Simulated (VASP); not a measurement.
Here is a VASP 6.6.1 calculation.

Contents of POSCAR:

```
Ge
1.0
   -2.5734902219      2.5734902219      1.4090864226
    2.5734902219     -2.5734902219      1.4090864226
    2.5734902219      2.5734902219     -1.4090864226
Ge
2
Direct
    0.2500000000      0.7500000000      0.5000000000
    0.5000000000      0.5000000000      0.0000000000
```

The input INCAR.step1:

```
  PREC = Accurate
  ENCUT = 550
  ISMEAR = 0
  SIGMA = 0.15
  LREAL = False
  LASPH = True
  NELM = 120
  NBANDS = 21
  GGA = PE
  ALGO = Normal
  EDIFF = 1E-5
  LWAVE = True
  LCHARG = False
  GGA_COMPAT = False
  KPAR = 4
```

INCAR.step2

```
  PREC = Accurate
  ENCUT = 550
  EDIFF = 1E-6
  ISMEAR = 0
  SIGMA = 0.15
  LREAL = False
  LASPH = True
  NELM = 120
  ALGO = Normal
  ISIF = 2
  LWAVE = False
  LCHARG = True
  METAGGA = R2SCAN
  LMIXTAU = True
  LVHAR = True
  NBANDS = 21
  ISTART = 1
  GGA_COMPAT = False
  KPAR = 4
```

The input KPOINTS:

```
regular mesh
0
Gamma
  26 26 26
```

Potentials or basis: VASP PAW PBE potentials, release 64 (Ge_d).

Run with:

```bash
$ cat potpaw_PBE.64/Ge_d/POTCAR > POTCAR
$ cp INCAR.step1 INCAR
$ mpirun -np 4 vasp_std > vasp.out
$ cp INCAR.step2 INCAR
$ mpirun -np 4 vasp_std > vasp.out
```

Estimate the band gap on the k mesh.

zero (bands 14 and 15 overlap by 5.68 eV).

What does it give for the pressure?

-0.2 GPa.

Stress tensor (GPa, compression positive):
```
-0.35  0.00  0.00
 0.00 -0.35  0.00
 0.00  0.00  0.20
```

Caveat: the PAW data sets were made with another functional, which shifts forces and pressure a little.

Run time: the r2SCAN single point behind this (2 atoms in its input) took 14 min on 4 MPI ranks of virtual AMD Turin. The host was shared, so the time is rough.
